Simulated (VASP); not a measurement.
A run of VASP 6.6.1:

The input INCAR:

```
  ALGO = Normal
  EDIFF = 1E-6
  ENCUT = 600
  GGA = PE
  GGA_COMPAT = F
  ISIF = 2
  ISMEAR = 0
  LASPH = T
  LCHARG = F
  LREAL = F
  LWAVE = F
  NBANDS = 11
  NELM = 120
  PREC = Accurate
  SIGMA = 0.01
```

Contents of KPOINTS:

```
k-points
0
Gamma
  8 8 8
```

File POSCAR:

```
SiC
1.0
    0.0000000000      2.1192710523      2.1192710523
    2.1192710523      0.0000000000      2.1192710523
    2.1192710523      2.1192710523      0.0000000000
Si C
1 1
Direct
    0.0000000000      0.0000000000      0.0000000000
    0.2500000000      0.2500000000      0.2500000000
```

Potentials or basis: VASP PAW PBE potentials, release 64 (Si, C).

The run is started by

```sh
$ cat potpaw_PBE.64/Si/POTCAR potpaw_PBE.64/C/POTCAR > POTCAR
$ mpirun -np 1 vasp_std > vasp.out
```

Hardware: 1 thread of Intel Xeon 8481C, with other jobs on the host.

Q: How long does it take, and how much memory?

A: It took 3.8 s on 1 thread of Intel Xeon 8481C (shared host), peak memory 0.13 GiB. Counts: scf iterations 12, k points 29.
